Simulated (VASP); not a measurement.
Set up this calculation in VASP 6.6.1, as the native input.

| Item | Value |
| --- | --- |
| Task | single point |
| Functional | PBEsol |
| Potentials or basis | VASP PAW PBE potentials, release 64 (Rb_sv, H) |
| Cutoff | 520 eV |
| k mesh | 1 × 1 × 1 |
| Occupations | fermi-dirac, width 0.05 eV |
| Spin | no spin polarisation |
| Dipole correction | no |
| Further INCAR settings | LREAL = Auto; ALGO = Normal; EDIFF = 1e-06; NBANDS = 86 |

The structure of Rb16H (a cell with a defect) lies in POSCAR:

```
Rb16H
1.0
   11.1800000000      0.0000000000      0.0000000000
    0.0000000000     11.1800000000      0.0000000000
    0.0000000000      0.0000000000     11.1800000000
Rb H
16 1
Direct
   -0.0541144902     -0.0111001789      0.0210822898
    0.4551162791      0.0237209302      0.0278354204
   -0.0097137746      0.5334615385      0.0561985689
    0.0642397138     -0.0249642218      0.4187567084
    0.2452593918      0.2923881932      0.2333094812
    0.5125760286      0.4954919499     -0.0255724508
    0.4570840787      0.0190876565      0.4618962433
    0.7254740608      0.2441413238      0.2223434705
   -0.0103130590      0.4006887299      0.5329964222
    0.2477817531      0.7760465116      0.3221288014
    0.2684615385      0.2062254025      0.7654561717
    0.5484883721      0.4752593918      0.5203577818
    0.7353309481      0.8135599284      0.2469320215
    0.7901341682      0.2220483005      0.7693559928
    0.2356976744      0.7567531306      0.6875849732
    0.7887030411      0.7767978533      0.7409391771
    0.2706171735      0.8815205725      0.5397137746
```

These files were run (other wordings do the same):

INCAR

```
SYSTEM = Rb16H
  PREC = Accurate
  ENCUT = 520
  EDIFF = 1E-6
  ISMEAR = -1
  SIGMA = 0.05
  LREAL = Auto
  LASPH = .TRUE.
  NELM = 100
  ALGO = Normal
  ISIF = 2
  LWAVE = .FALSE.
  LCHARG = .FALSE.
  GGA = PS
  NBANDS = 86
```

KPOINTS

```
Automatic mesh
0
G
  1 1 1
  0 0 0
```

Potentials or basis: VASP PAW PBE potentials, release 64 (Rb_sv, H).

Run with:

```bash
$ cat potpaw_PBE.64/Rb_sv/POTCAR potpaw_PBE.64/H/POTCAR > POTCAR
$ mpirun -np 1 vasp_gam > vasp.out
```

It gave:

```yaml
Pressure: 0.3 GPa
Largest_force: 1.328 eV/Å
Band_gap_on_the_k_mesh: zero (an odd number of electrons rules out a gap without spin polarisation)
```

Caveat: the k points lie up to 0.56 Å⁻¹ apart, too coarse for converged energies and pressures of a metal; the PAW data sets were made with another functional, which shifts forces and pressure a little.

It took 2.7 min on 1 thread of Intel(R) Xeon(R) 6975P-C (Granite Rapids), with other jobs on the host, peak memory 0.99 GiB.
